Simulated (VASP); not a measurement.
# Si16SF6 in VASP: single point with PBE+D3(BJ)

Aim: the single point of Si16SF6 with PBE+D3(BJ).

Everything below comes from runs of VASP 6.6.1. Logs are shortened: lines on timing, memory, paths and dates and some standing lists are left out, and cuts for length are marked.

## Step 1: The cell of the first run

The cell holds a slab with vacuum, 23 atoms: a = 7.667 Å, b = 5.422 Å, c = 26.910 Å, α = 90.00°, β = 90.00°, γ = 90.00°.

## Step 2: Single point, PBE+D3(BJ)

The input, INCAR:

```
SYSTEM = Si16SF6
ALGO = Normal
DIPOL = 0.5 0.5 0.471
EDIFF = 1E-6
ENCUT = 520
GGA = PE
IDIPOL = 3
ISIF = 2
ISMEAR = 0
IVDW = 12
LASPH = .TRUE.
LCHARG = .TRUE.
LDIPOL = .TRUE.
LELF = .TRUE.
LREAL = Auto
LVACPOTAV = .TRUE.
LVHAR = .TRUE.
LWAVE = .FALSE.
NBANDS = 73
NELM = 60
PREC = Accurate
SIGMA = 0.05
```

The input, KPOINTS:

```
k-points
0
G
  2 3 1
  0 0 0
```

The input, POSCAR:

```
Si16SF6
1.0
    7.6671877233      0.0000000000      0.0000000000
    0.0000000000      5.4215204318      0.0000000000
    0.0000000000      0.0000000000     26.9103907925
Si S F
16 1 6
Direct
    0.2500000000      0.0000000000      0.2972829366
    0.7500000000      0.0000000000      0.2972829366
    0.5000000000      0.2500000000      0.2972829366
    0.0000000000      0.2500000000      0.2972829366
    0.5000000000      0.5000000000      0.3685118141
    0.0000000000      0.5000000000      0.3685118141
    0.7500000000      0.7500000000      0.3685118141
    0.2500000000      0.7500000000      0.3685118141
    0.7326801642      0.0131930742      0.4382432486
    0.2673207082      0.0132365795      0.4382395294
   -0.0000275188      0.2072835880      0.4356255607
    0.4999961939      0.2930151860      0.4444243561
    0.0000706113      0.5399842300      0.4866475846
    0.5001079665      0.4507233520      0.5269432259
    0.2734272280      0.7036464848      0.4961170182
    0.7267957973      0.7037854201      0.4961551744
   -0.0038416991      1.0760166263      0.6302215436
   -0.0129411621      1.0241686226      0.6884909721
    0.0052161459      1.1279061549      0.5714856646
    0.1664319081      1.2410825252      0.6380824069
   -0.1742455526      0.9105998623      0.6219429659
   -0.1237234108      1.3146029549      0.6370601984
    0.1160723152      0.8370999208      0.6229443895
```

Potentials or basis: VASP PAW PBE potentials, release 64 (Si, S, F).

On the command line:

```
cat potpaw_PBE.64/Si/POTCAR potpaw_PBE.64/S/POTCAR potpaw_PBE.64/F/POTCAR > POTCAR
mpirun -np 1 vasp_std > vasp.out
```

OUTCAR:

```text
SYSTEM = Si16SF6
   EDIFF = 1E-6
   ENCUT = 520
   GGA = PE
   ISIF = 2
   ISMEAR = 0
   IVDW = 12
   LASPH = .TRUE.
   LREAL = Auto
   NELM = 60
   PREC = Accurate
 IVDW          = 12

 ion  position               nearest neighbor table
   1  0.250  0.000  0.297-   8 2.35   4 2.35   3 2.35
   2  0.750  0.000  0.297-   7 2.35   4 2.35   3 2.35
   3  0.500  0.250  0.297-   5 2.35   2 2.35   1 2.35
   4  0.000  0.250  0.297-   6 2.35   2 2.35   1 2.35
   5  0.500  0.500  0.369-  12 2.33   3 2.35   8 2.35   7 2.35
   6  0.000  0.500  0.369-   4 2.35   7 2.35   8 2.35  11 2.40
   7  0.750  0.750  0.369-   2 2.35   5 2.35   6 2.35   9 2.36
   8  0.250  0.750  0.369-   1 2.35   5 2.35   6 2.35  10 2.36
   9  0.733  0.013  0.438-  16 2.29  11 2.30  12 2.35   7 2.36
  10  0.267  0.013  0.438-  15 2.29  11 2.31  12 2.35   8 2.36
  11  1.000  0.207  0.436-  13 2.27   9 2.30  10 2.31   6 2.40
  12  0.500  0.293  0.444-   5 2.33  10 2.35   9 2.35  14 2.38  15 3.15
  13  0.000  0.540  0.487-  11 2.27  16 2.29  15 2.29
  14  0.500  0.451  0.527-  15 2.36  16 2.36  12 2.38
  15  0.273  0.704  0.496-  13 2.29  10 2.29  14 2.36  12 3.15
  16  0.727  0.704  0.496-  13 2.29   9 2.29  14 2.36
  17  0.996  0.076  0.630-  18 1.59  20 1.60  22 1.60  21 1.60  23 1.60  19 1.61
  18  0.987  0.024  0.688-  17 1.59
  19  0.005  0.128  0.571-  17 1.61
  20  0.166  0.241  0.638-  17 1.60
  21  0.826  0.911  0.622-  17 1.60
  22  0.876  0.315  0.637-  17 1.60
  23  0.116  0.837  0.623-  17 1.60

  LATTYP: Found a simple orthorhombic cell.
 ALAT       =     5.4215204318
 B/A-ratio  =     1.4142135624
 C/A-ratio  =     4.9636243432

  Lattice vectors:

 A1 = (   0.0000000000,  -5.4215204318,   0.0000000000)
 A2 = (   7.6671877233,   0.0000000000,   0.0000000000)
 A3 = (   0.0000000000,   0.0000000000,  26.9103907925)

Analysis of symmetry for initial positions (statically):
=====================================================================
 Subroutine PRICEL returns:
 Original cell was already a primitive cell.

 Routine SETGRP: Setting up the symmetry group for a
 simple orthorhombic supercell.

 Subroutine GETGRP returns: Found  1 space group operations
 (whereof  1 operations were pure point group operations)
 out of a pool of  8 trial point group operations.

The static configuration has the point symmetry C_1 .

Analysis of symmetry for dynamics (positions and initial velocities):
=====================================================================
 Subroutine PRICEL returns:
 Original cell was already a primitive cell.

 Routine SETGRP: Setting up the symmetry group for a
 simple orthorhombic supercell.

 Subroutine GETGRP returns: Found  1 space group operations
 (whereof  1 operations were pure point group operations)
 out of a pool of  8 trial point group operations.

The dynamic configuration has the point symmetry C_1 .

 Subroutine INISYM returns: Found  1 space group operations
 (whereof  1 operations are pure point group operations),
 and found     1 'primitive' translations

----------------------------------------------------------------------------------------

                                     Primitive cell

  volume of cell :    1118.6061

  direct lattice vectors                    reciprocal lattice vectors
     7.667187723  0.000000000  0.000000000     0.130425918  0.000000000  0.000000000
     0.000000000  5.421520432  0.000000000     0.000000000  0.184450103  0.000000000
     0.000000000  0.000000000 26.910390792     0.000000000  0.000000000  0.037160367

  length of vectors
     7.667187723  5.421520432 26.910390792     0.130425918  0.184450103  0.037160367

  position of ions in fractional coordinates (direct lattice)
     0.250000000  0.000000000  0.297282937
     0.750000000  0.000000000  0.297282937
     0.500000000  0.250000000  0.297282937
     0.000000000  0.250000000  0.297282937
     0.500000000  0.500000000  0.368511814
     0.000000000  0.500000000  0.368511814
[... 15 lines left out ...]
     0.876276589  0.314602955  0.637060198
     0.116072315  0.837099921  0.622944389

  ion indices of the primitive-cell ions
   primitive index   ion index
                 1           1
                 2           2
                 3           3
                 4           4
                 5           5
                 6           6
[... 15 lines left out ...]
                22          22
                23          23

----------------------------------------------------------------------------------------

 KPOINTS: k-points

Automatic generation of k-mesh.
 Grid dimensions read from file:
 generate k-points for:    2    3    1

 Generating k-lattice:

  Cartesian coordinates                     Fractional coordinates (reciprocal lattice)
     0.065212959  0.000000000  0.000000000     0.500000000  0.000000000  0.000000000
     0.000000000  0.061483368  0.000000000     0.000000000  0.333333333  0.000000000
     0.000000000  0.000000000  0.037160367     0.000000000  0.000000000  1.000000000

  Length of vectors
     0.065212959  0.061483368  0.037160367

  Shift w.r.t. Gamma in fractional coordinates (k-lattice)
     0.000000000  0.000000000  0.000000000

 Subroutine IBZKPT returns following result:
 ===========================================

 Found      4 irreducible k-points:

 Following reciprocal coordinates:
            Coordinates               Weight
  0.000000  0.000000  0.000000      1.000000
  0.500000  0.000000  0.000000      1.000000
  0.000000  0.333333  0.000000      2.000000
  0.500000  0.333333  0.000000      2.000000
   k-points           NKPTS =      4   k-points in BZ     NKDIM =      4   number of bands    NBANDS=     73
   number of dos      NEDOS =    301   number of ions     NIONS =     23
   total plane-waves  NPLWV = 480000
   dimension x,y,z NGX =    60 NGY =   40 NGZ =  200
   dimension x,y,z NGXF=   120 NGYF=   80 NGZF=  400
   ions per type =              16   1   6
   NGX,Y,Z   is equivalent  to a cutoff of  13.01, 12.27, 12.36 a.u.
   NGXF,Y,Z  is equivalent  to a cutoff of  26.02, 24.53, 24.71 a.u.
 SYSTEM =  Si16SF6
   PREC   = accura    normal or accurate (medium, high low for compatibility)
   ISTART =      0    job   : 0-new  1-cont  2-samecut
   ICHARG =      2    charge: 1-file 2-atom 10-const
   ISPIN  =      1    spin polarized calculation?
   LNONCOLLINEAR =      F non collinear calculations
   LSORBIT =      F    spin-orbit coupling
   LASPH  =      T    aspherical Exc in radial PAW
   ENCUT  =  520.0 eV  38.22 Ry    6.18 a.u.  14.26 10.08 50.04*2*pi/ulx,y,z
   NELM   =     60;   NELMIN=  2; NELMDL= -5     # of ELM steps
   EDIFF  = 0.1E-05   stopping-criterion for ELM
   LREAL  =      T    real-space projection
   EDIFFG = 0.1E-04   stopping-criterion for IOM
   NSW    =      0    number of steps for IOM
   IBRION =     -1    ionic relax: 0-MD 1-quasi-New 2-CG
   NFREE  =      0    steps in history (QN), initial steepest desc. (CG)
   ISIF   =      2    stress and relaxation
   ISYM   =      2    0-nonsym 1-usesym 2-fastsym
   POTIM  = 0.5000    time-step for ionic-motion
   TEBEG  =    0.0;   TEEND  =   0.0 temperature during run
   PSTRESS=    0.0 pullay stress
   NELECT =     112.0000    total number of electrons
   NUPDOWN=      -1.0000    fix difference up-down
   EMIN   =  10.00;   EMAX   =-10.00  energy-range for DOS
   EFERMI =   0.00;   METHOD = LEGACY
   ISMEAR =     0;   SIGMA  =   0.05  broadening in eV -4-tet -1-fermi 0-gaus
   EFERMI_NEDOS =   21; number of points for ismear=-14 and -15
   IALGO  =     38    algorithm
   IMIX   =      4    mixing-type and parameters
     AMIX     =   0.40;   BMIX     =  1.00
     AMIX_MAG =   1.60;   BMIX_MAG =  1.00
  volume/ion in A,a.u.               =      48.64       328.21
  Fermi-wavevector in a.u.,A,eV,Ry     =   0.760189  1.436550  7.862641  0.577888
  Thomas-Fermi vector in A             =   1.859151
   LORBIT       =      0    0 simple, 1 ext, 2 COOP (PROOUT), +10 PAW based schemes
   GGA     = PE    functional components
   LHFCALC =     F    Hartree Fock is set to
   AEXX    =    0.0000 exact exchange contribution
   IVDW    =    12    specifies the selected vdW correction
   LEPSILON=     F    determine dielectric tensor
   LRPA    =     F    only Hartree local field effects (RPA)
 non-spin polarized calculation
 Gauss-broadening in eV      SIGMA  =   0.05
  energy-cutoff  :      520.00
  volume of cell :     1118.61
 maximum number of plane-waves:     30190
 NGX is ok and might be reduce to    60
   NGX = 29   NGY = 21   NGZ =101

 dipolmoment           0.000000      0.000000      0.278745 electrons x Angstroem

 number of electron     111.9999991 magnetization

 dipolmoment           0.000000      0.000000     -0.076695 electrons x Angstroem

 Free energy of the ion-electron system (eV)
  ---------------------------------------------------
  ext. energy  EPLUGINS =         0.00000000
  ---------------------------------------------------
  free energy    TOTEN  =      -104.77579045 eV

  energy without entropy =     -104.76308058  energy(sigma->0) =     -104.76943552

 E-fermi :  -1.0449     XC(G=0):  -4.0262

 val. band max:       -1.0774179952   @ k =   0.5000   0.3333   0.0000
 cond. band min:      -1.0110648456   @ k =   0.0000   0.3333   0.0000
 fundamental gap:      0.0663531496
 Fermi energy:        -1.0449466724

 k-point     1 :       0.0000    0.0000    0.0000
  band No.  band energies     occupation
      1     -31.8315      2.00000
      2     -28.8239      2.00000
      3     -28.8039      2.00000
      4     -28.7926      2.00000
      5     -27.6111      2.00000
      6     -27.5796      2.00000
[... 60 lines left out ...]
     67       1.2156      0.00000
     68       1.5922      0.00000

 k-point     2 :       0.5000    0.0000    0.0000
  band No.  band energies     occupation
      1     -31.8314      2.00000
      2     -28.8239      2.00000
      3     -28.8039      2.00000
      4     -28.7926      2.00000
      5     -27.6111      2.00000
      6     -27.5795      2.00000
[... 60 lines left out ...]
     67       1.9060      0.00000
     68       2.0281      0.00000

 k-point     3 :       0.0000    0.3333    0.0000
  band No.  band energies     occupation
      1     -31.8269      2.00000
      2     -28.8240      2.00000
      3     -28.8070      2.00000
      4     -28.7985      2.00000
      5     -27.6063      2.00000
      6     -27.5866      2.00000
[... 60 lines left out ...]
     67       1.5929      0.00000
     68       1.8580      0.00000

 k-point     4 :       0.5000    0.3333    0.0000
  band No.  band energies     occupation
      1     -31.8270      2.00000
      2     -28.8240      2.00000
      3     -28.8070      2.00000
      4     -28.7985      2.00000
      5     -27.6063      2.00000
      6     -27.5867      2.00000
[... 60 lines left out ...]
     67       2.1838      0.00000
     68       2.2147      0.00000
 [bands above 68 left out]

------------------------ aborting loop because EDIFF is reached ----------------------------------------

 Edisp (eV)   -4.72125

 E8    (eV) :    -1.9698

  FORCE on cell =-STRESS in cart. coord.  units (eV):
  Direction    XX          YY          ZZ          XY          YZ          ZX
  --------------------------------------------------------------------------------------
  -------------------------------------------------------------------------------------
  Total       0.25470    -1.22395    -1.28239     0.01131     0.12947    -0.00465
  in kB       0.36480    -1.75307    -1.83676     0.01619     0.18544    -0.00667
  external pressure =       -1.08 kB  Pullay stress =        0.00 kB

 VOLUME and BASIS-vectors are now :
 -----------------------------------------------------------------------------
  energy-cutoff  :      520.00
  volume of cell :     1118.61
      direct lattice vectors                 reciprocal lattice vectors
     7.667187723  0.000000000  0.000000000     0.130425918  0.000000000  0.000000000
     0.000000000  5.421520432  0.000000000     0.000000000  0.184450103  0.000000000
     0.000000000  0.000000000 26.910390792     0.000000000  0.000000000  0.037160367

 POSITION                                       TOTAL-FORCE (eV/Angst)
 -----------------------------------------------------------------------------------
      1.91680      0.00000      8.00000         0.033079      0.483023      0.170147
      5.75039      0.00000      8.00000        -0.032570      0.483344      0.171539
      3.83359      1.35538      8.00000        -0.000440     -0.385244      0.226112
      0.00000      1.35538      8.00000         0.000485     -0.641028      0.094830
      3.83359      2.71076      9.91680         0.000536      0.332038     -0.289993
      0.00000      2.71076      9.91680         0.000137      0.117238      0.078847
[... 15 lines left out ...]
      6.71858      1.70563     17.14354        -0.082683      0.110824      0.017243
      0.88995      4.53835     16.76368         0.081563     -0.112868     -0.017735
 -----------------------------------------------------------------------------------
    total drift:                               -0.003358     -0.003493     -0.012114

  FREE ENERGIE OF THE ION-ELECTRON SYSTEM (eV)
  ---------------------------------------------------
  free  energy   TOTEN  =      -109.4970405581 eV

  energy  without entropy=     -109.4843306906  energy(sigma->0) =     -109.49068562

 vacuum level on the upper side and lower side of the slab         3.440         3.774
```

Wall time 12 min (1 thread of Intel Xeon Platinum 8488C (Sapphire Rapids), shared host); peak memory 0.98 GiB.

Results:

* Free energy: -109.4970 eV
* Largest force: 0.648 eV/Å
* Band gap on the k mesh: 0.07 eV, indirect (least direct gap 0.15 eV)
* Dispersion energy per atom: -0.205 eV

Forces in eV/Å, atoms in the order of the input:
```
Si   0.033  0.483  0.170
Si  -0.033  0.483  0.172
Si   0.000 -0.385  0.226
Si   0.000 -0.641  0.095
Si   0.001  0.332 -0.290
Si   0.000  0.117  0.079
Si  -0.283 -0.195 -0.215
Si   0.284 -0.194 -0.215
Si   0.002  0.000 -0.004
Si  -0.003 -0.002 -0.004
Si   0.002 -0.003  0.001
Si   0.001 -0.001 -0.007
Si   0.001 -0.002  0.004
Si   0.001  0.009 -0.006
Si  -0.007  0.002  0.002
Si   0.005  0.001  0.003
S   -0.005 -0.004  0.006
F   -0.004 -0.025  0.127
F    0.005  0.028 -0.143
F    0.112  0.073  0.022
F   -0.111 -0.076 -0.023
F   -0.083  0.111  0.017
F    0.082 -0.113 -0.018
```
